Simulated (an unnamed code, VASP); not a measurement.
# MgF2 in VASP and in the unnamed code

```
Mg F
1.0
     3.33973    0.00000    0.00000
    -1.66987    2.89229    0.00000
     0.00000    0.00000    3.42941
Mg F
1 2
Cartesian
  1.6699 0.9641 1.7147
  0.0000 0.0000 1.7147
  0.0000 1.9282 0.0000
```

Change from the starting cell: species swapped into the In2Bi type (P-6m2, No. 187).

Alike in both runs: functional PBE; k mesh 6 × 6 × 6; occupations gaussian, width 0.1 eV; no spin polarisation.

The unnamed code relaxed the structure, and its values are those at the end. VASP's run is a single point on that final structure, the one shown.

|  | VASP | unnamed code |
| --- | --- | --- |
| version | VASP 6.6.1 | unnamed code |
| potentials or method | VASP PAW PBE potentials, release 64 (Mg, F), cutoff 600 eV | scalar-relativistic, plane waves, PAW |
| valence electrons in the cell | 16 | 24 |

```tsv
	VASP	unnamed code	unnamed code less VASP
gap on the k mesh at the Fermi level (eV)	4.86	4.91	+0.046
least direct gap on the mesh (eV)	4.89	4.93	+0.045
pressure (GPa)	-0.8	0.1	+0.84
```

VASP's potentials hold 16 valence electrons a cell and the unnamed code's 24, so a difference there can come from the potentials and not from the codes.

Cost of the runs:

|  | VASP | unnamed code |
| --- | --- | --- |
| wall time | not given | 23 s |
| run on | 1 core | 1 thread |
| processor | Intel Xeon 8259CL | Intel Xeon Platinum 8375C (Ice Lake) |
| launch command | `mpirun -np 1 vasp_std > vasp.out` | `dft run input.yaml --threads 1 --pin off --max-ram 2048MiB --backend cpu --events-out ev --progress --plain --runs-dir out` |

Each time is that of a single run on a host shared with other jobs, which can slow it. The unnamed code's time covers its whole relaxation, of 15 steps. The unnamed code was a development build. These times show the scale of the cost.
